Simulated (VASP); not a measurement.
Set up this calculation in VASP 6.6.1, as the native input.

```
Task                   : single point
Functional             : PBEsol
Potentials or basis    : VASP PAW PBE potentials, release 64 (Hf_pv, O, F, W_sv)
Cutoff                 : 520 eV
k mesh                 : 1 × 1 × 1
Occupations            : gaussian, width 0.03 eV
Spin                   : no spin polarisation
Dipole correction      : no
Further INCAR settings : LREAL = Auto; ALGO = Normal; EDIFF = 1e-06; NBANDS = 375; NELMDL = -8
```

The structure of Hf27WO54F6 lies in POSCAR:

```
Hf27WO54F6
1.0
   10.7763073453      0.0000000000      0.0000000000
    5.3881536726      9.3325559200      0.0000000000
    0.0000000000      0.0000000000     22.8323484187
Hf O F W
27 54 6 1
Direct
    0.1111111100      0.1111111100      0.1416076300
    0.4444444400      0.1111111100      0.1416076300
    0.7777777800      0.1111111100      0.1416076300
    0.1111111100      0.4444444400      0.1416076300
    0.4444444400      0.4444444400      0.1416076300
    0.7777777800      0.4444444400      0.1416076300
    0.1111111100      0.7777777800      0.1416076300
    0.4444444400      0.7777777800      0.1416076300
    0.7777777800      0.7777777800      0.1416076300
    0.8887820700      0.2214480300      0.2664021700
    0.2230783900      0.2212344200      0.2661972100
    0.5532631400      0.2275976700      0.2655357000
    0.8903785000      0.5534992300      0.2662926500
    0.2259677500      0.5548340700      0.2700239900
    0.5530201900      0.5551664200      0.2699408300
    0.8894929600      0.8885984600      0.2701838600
    0.2247428900      0.8842037200      0.2666264800
    0.5553294600      0.8895005900      0.2701300000
    0.0100756000      0.0000915600      0.3960115200
    0.3303099200     -0.0025862100      0.3956271700
    0.6540407900      0.0249075800      0.3948399500
   -0.0086927100      0.3518562200      0.3906470300
    0.3159539200      0.3254747200      0.3948910200
    0.6920994300      0.3255698900      0.3956275700
   -0.0126621600      0.6749148900      0.3985979600
    0.3277726200      0.6777666000      0.3985420400
    0.6699601200      0.6738986300      0.3987275500
    0.1221056600      0.0925595600      0.4316449300
    0.4344754900      0.1049142100      0.4225376300
    0.7966095300      0.1011380800      0.4209784800
    0.1021664500      0.4487502700      0.4276855300
    0.6168800900      0.3338971000      0.4862431400
    0.7833531500      0.4483966200      0.4282272600
    0.0918530900      0.7889825800      0.4241403600
    0.4523551100      0.7871862200      0.4255639700
    0.7947532100      0.7418312700      0.4404829700
    0.8888888900      0.2222222200      0.1737214900
    0.2222222200      0.2222222200      0.1737214900
    0.5555555600      0.2222222200      0.1737214900
    0.8888888900      0.5555555600      0.1737214900
    0.2222222200      0.5555555600      0.1737214900
    0.5555555600      0.5555555600      0.1737214900
    0.8888888900      0.8888888900      0.1737214900
    0.2222222200      0.8888888900      0.1737214900
    0.5555555600      0.8888888900      0.1737214900
   -0.0046611900     -0.0014272800      0.3037558400
    0.3392267800     -0.0008171400      0.3031098600
    0.6508810500      0.0280071700      0.3019364100
   -0.0018111000      0.3372048500      0.2966919700
    0.3338919000      0.3268380400      0.2997809300
    0.6727354300      0.3269225600      0.2997260500
    0.0185234000      0.6586345200      0.3039159800
    0.3329643500      0.6678308300      0.2956873200
    0.6556939100      0.6605523400      0.3039957500
    0.1127558700      0.1073614500      0.2364917900
    0.4430064200      0.1094553100      0.2337407200
    0.7810628600      0.1087580500      0.2341445000
    0.1109974800      0.4452433100      0.2347908000
    0.4451560700      0.4433768400      0.2352031000
    0.7771578200      0.4455513700      0.2349563400
    0.1072248200      0.7817118300      0.2354445500
    0.4444705400      0.7816007700      0.2353305200
    0.7774222900      0.7787680400      0.2404916200
    0.8991601900      0.2266849000      0.3620562700
    0.2086257700      0.2265006300      0.3616833700
    0.5415999900      0.2502976300      0.3764265800
    0.8861209600      0.5603092300      0.3581463800
    0.2594523000      0.5359956500      0.3695493100
    0.5394219300      0.5366905400      0.3697874000
    0.8609565400      0.8770988200      0.3604604500
    0.2266523300      0.8826235200      0.3607420800
    0.5858849700      0.8810569300      0.3619335100
    0.0000000000      0.0000000000      0.1094937700
    0.3333333300      0.0000000000      0.1094937700
    0.6666666700      0.0000000000      0.1094937700
    0.0000000000      0.3333333300      0.1094937700
    0.3333333300      0.3333333300      0.1094937700
    0.6666666700      0.3333333300      0.1094937700
    0.0000000000      0.6666666700      0.1094937700
    0.3333333300      0.6666666700      0.1094937700
    0.6666666700      0.6666666700      0.1094937700
    0.3617414900      0.6068761800      0.4780138500
    0.6943860900      0.1919555800      0.5915644700
    0.4354350200      0.2032983800      0.5801238300
    0.3740362400      0.3438546700      0.4858243900
    0.4511957900      0.4388014700      0.5841733100
    0.6228568000      0.0898950000      0.5001789100
    0.5420804800      0.2735185700      0.5403243600
```

One way to write it, as run:

INCAR

```
PREC = Accurate
ENCUT = 520
EDIFF = 1E-6
ISMEAR = 0
SIGMA = 0.03
LREAL = Auto
LASPH = T
NELM = 120
ALGO = Normal
ISIF = 2
LWAVE = F
LCHARG = T
GGA = PS
LELF = T
LVHAR = T
NBANDS = 375
GGA_COMPAT = F
NELMDL = -8
NCORE = 4
```

KPOINTS

```
regular mesh
0
Gamma
  1 1 1
```

Potentials or basis: VASP PAW PBE potentials, release 64 (Hf_pv, O, F, W_sv).

Command:

```console
$ cat potpaw_PBE.64/Hf_pv/POTCAR potpaw_PBE.64/O/POTCAR potpaw_PBE.64/F/POTCAR potpaw_PBE.64/W_sv/POTCAR > POTCAR
$ mpirun -np 4 vasp_gam > vasp.out
```

It gave:

| Property | Result |
| --- | --- |
| Largest force | 0.994 eV/Å |
| Band gap on the k mesh | 2.06 eV |

Caveat: the k points lie up to 0.67 Å⁻¹ apart; the PAW data sets were made with another functional, which shifts forces and pressure a little; spin-orbit coupling is left out, which moves the levels of the heavy elements.

Run time: 9.5 min on 4 MPI ranks on AMD EPYC 7R43 64-Core Processor (Zen 3), with other jobs on the host, peak memory 0.68 GiB a rank.
